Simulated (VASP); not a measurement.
Wanted: the native input for a VASP 6.6.1 run.

- Task: single point
- Functional: PBEsol
- Potentials or basis: VASP PAW PBE potentials, release 64 (La, H)
- Cutoff: 500 eV
- k mesh: 13 × 13 × 13
- Occupations: fermi-dirac, width 0.05 eV
- Spin: no spin polarisation
- Dipole correction: no
- Further INCAR settings: ALGO = Normal; EDIFF = 1e-06; NBANDS = 15

The structure of LaH3 lies in POSCAR:

```
LaH3
1.0
    3.4641130095      0.0000000000      0.0000000000
    0.0000000000      3.4641130095      0.0000000000
    0.0000000000      0.0000000000      3.4641130095
La H
1 3
Direct
    0.0000000000      0.0000000000      0.0000000000
    0.0000000000      0.5000000000      0.5000000000
    0.5000000000      0.0000000000      0.5000000000
    0.5000000000      0.5000000000      0.0000000000
```

These files were run (other wordings do the same):

INCAR

```
SYSTEM = LaH3
ALGO = Normal
EDIFF = 1E-6
ENCUT = 500
GGA = PS
GGA_COMPAT = .FALSE.
ISIF = 2
ISMEAR = -1
LASPH = .TRUE.
LCHARG = .FALSE.
LMAXMIX = 6
LREAL = .FALSE.
LWAVE = .FALSE.
NBANDS = 15
NELM = 200
PREC = Accurate
SIGMA = 0.05
```

KPOINTS

```
k-points
0
G
  13 13 13
  0 0 0
```

Potentials or basis: VASP PAW PBE potentials, release 64 (La, H).

The run is started by

```sh
$ cat potpaw_PBE.64/La/POTCAR potpaw_PBE.64/H/POTCAR > POTCAR
$ mpirun -np 1 vasp_std > vasp.out
```

It gave:

| Item | Value |
| --- | --- |
| Pressure | 0.9 GPa |
| Band gap on the k mesh | 1.14 eV |

Caveat: the PAW data sets were made with another functional, which shifts forces and pressure a little; spin-orbit coupling is left out, which moves the levels of the heavy elements; an odd mesh through Γ misses points on the zone boundary, where band edges can lie.

It took 46 s on 1 thread of Intel(R) Xeon(R) Processor (Emerald Rapids), on a shared host, peak memory 0.21 GiB.
